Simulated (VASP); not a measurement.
**TaAl2O5: single point with PBE**

Crystal: TaAl2O5.

```
Ta Al O
1.0
     4.80024    0.00000    0.00000
    -2.40012    4.15713    0.00000
     0.00000    0.00000    4.96122
Ta Al O
1 2 5
Direct
  0.00000 0.00000 0.75067
  0.33333 0.66667 0.15135
  0.66667 0.33333 0.15135
  0.33333 0.66667 0.49601
  0.66667 0.33333 0.49601
  0.50000 0.00000 0.94407
  0.00000 0.50000 0.94407
  0.50000 0.50000 0.94407
```

The cell was generated, and may not be a known phase.

- Program: VASP 6.6.1
- Task: single point
- Functional: PBE
- Potentials or basis: VASP PAW PBE potentials, release 64 (Ta_pv, Al, O)
- Cutoff: 600 eV
- k mesh: 3 × 3 × 2
- Occupations: gaussian, width 0.15 eV
- Spin: no spin polarisation
- Dipole correction: no
- Further INCAR settings: ALGO = Normal; EDIFF = 1e-06; NBANDS = 34

```
Pressure               : 0.3 GPa
Largest force          : 0.059 eV/Å
Band gap on the k mesh : zero (an odd number of electrons rules out a gap without spin polarisation)
```

Forces in eV/Å, atoms in the order of the input:
```
Ta   0.000  0.000 -0.012
Al   0.000  0.000  0.045
Al   0.000  0.000  0.045
O    0.000  0.000  0.049
O    0.000  0.000  0.049
O    0.000  0.000 -0.059
O    0.000  0.000 -0.059
O    0.000  0.000 -0.059
```

Levels at points of the mesh, in eV from the Fermi level:
| k point | band 21 | band 22 | band 23 | band 24 | band 25 | band 26 |
| --- | --- | --- | --- | --- | --- | --- |
| (0.00, 0.00, 0.00) | -0.98 | -0.95 | -0.88 | -0.88 | 1.34 | 1.34 |
| (0.00, 0.00, 0.50) | -0.98 | -0.83 | -0.83 | 0.06 | 1.08 | 1.08 |

Run time: 41 s on 1 thread of Intel Xeon 8481C, on a shared host, peak memory 0.25 GiB.

Caveat: the k points lie up to 0.63 Å⁻¹ apart, too coarse for converged energies and pressures of a metal; spin-orbit coupling is left out, which moves the levels of the heavy elements; an odd number of electrons without spin polarisation forces a metal; a magnetic or distorted state may lie lower.
